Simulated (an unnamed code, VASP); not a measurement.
# Two plane-wave programs on CaO

POSCAR

```
CaO
1.0
    2.9136605206      0.0000000000      0.0000000000
    0.0000000000      2.9136605206      0.0000000000
    0.0000000000      0.0000000000      2.9136605206
Ca O
1 1
Direct
    0.0000000000      0.0000000000      0.0000000000
    0.5000000000      0.5000000000      0.5000000000
```

Contents of INCAR.step1:

```
SYSTEM = CaO
  PREC = Accurate
  ENCUT = 520
  ISMEAR = 0
  SIGMA = 0.01
  LREAL = .FALSE.
  LASPH = .TRUE.
  NELM = 60
  NBANDS = 15
  GGA = PE
  ALGO = Normal
  EDIFF = 1E-4
  LWAVE = .TRUE.
  LCHARG = .FALSE.
```

Contents of INCAR.step2:

```
SYSTEM = CaO
  PREC = Accurate
  ENCUT = 520
  EDIFF = 1E-6
  ISMEAR = 0
  SIGMA = 0.01
  LREAL = .FALSE.
  LASPH = .TRUE.
  NELM = 60
  ALGO = Normal
  ISIF = 2
  LWAVE = .FALSE.
  LCHARG = .FALSE.
  METAGGA = R2SCAN
  LMIXTAU = .TRUE.
  NBANDS = 15
  ISTART = 1
```

The input KPOINTS:

```
regular mesh
0
G
  8 8 8
  0 0 0
```

Input for the unnamed code:

```yaml
crystal:
  lattice:
    - [2.9136605206, 0.0, 0.0]
    - [0.0, 2.9136605206, 0.0]
    - [0.0, 0.0, 2.9136605206]
  atoms:
    - { symbol: Ca, position: [0.0, 0.0, 0.0] }
    - { symbol: O, position: [0.5, 0.5, 0.5] }
kpoints:
  mp_grid: { grid: [8, 8, 8] }
  band_path:
    path:
      - [0.0, 0.0, 0.0]
      - [0.0, 0.5, 0.0]
      - [0.5, 0.5, 0.0]
      - [0.5, 0.5, 0.5]
      - [0.0, 0.5, 0.5]
    npoints: 1
hamiltonian:
  xc: r2scan
scf:
  occupations: { method: fixed }
  n_extra_bands: 4
output:
  forces: true
  stress: true
  eigenvalues: true
  write_density: true
  write_potential: true
  elf: true
  volumetric_format: npy
```

Change from the starting cell: hydrostatic strain +0.4%.

Alike in both runs: task single point; functional r2SCAN; k mesh 8 × 8 × 8; no spin polarisation.

```csv
,VASP,unnamed code
version,VASP 6.6.1,unnamed code
potentials or method,"VASP PAW PBE potentials, release 64 (Ca_sv, O)","plane waves, PAW"
plane-wave cutoff (eV),520,500
occupations,"gaussian, width 0.01 eV",fixed
valence electrons in the cell,16,16
```

```tsv
	VASP	unnamed code	unnamed code less VASP
gap on the k mesh at the Fermi level (eV)	3.28	3.28	-0.002
pressure (GPa)	-0.2	-1.3	-1.09
```

VASP's potentials were made for PBE, not for r2SCAN.

Run times:

|  | unnamed code | VASP |
| --- | --- | --- |
| wall time | 4 s | not given |
| run on | 4 threads | 1 core |
| processor | not recorded | Intel Xeon Platinum 8488C (Sapphire Rapids) |
| launch command | `dft run input.yaml --threads 4 --pin off --max-ram 3686MiB --backend cpu --events-out ev --progress --plain --runs-dir out` | `mpirun -np 1 vasp_std > vasp.out` |

Each run was timed once on a shared host, so it is rough. A time includes anything else that the run computed. The unnamed code was a development build.
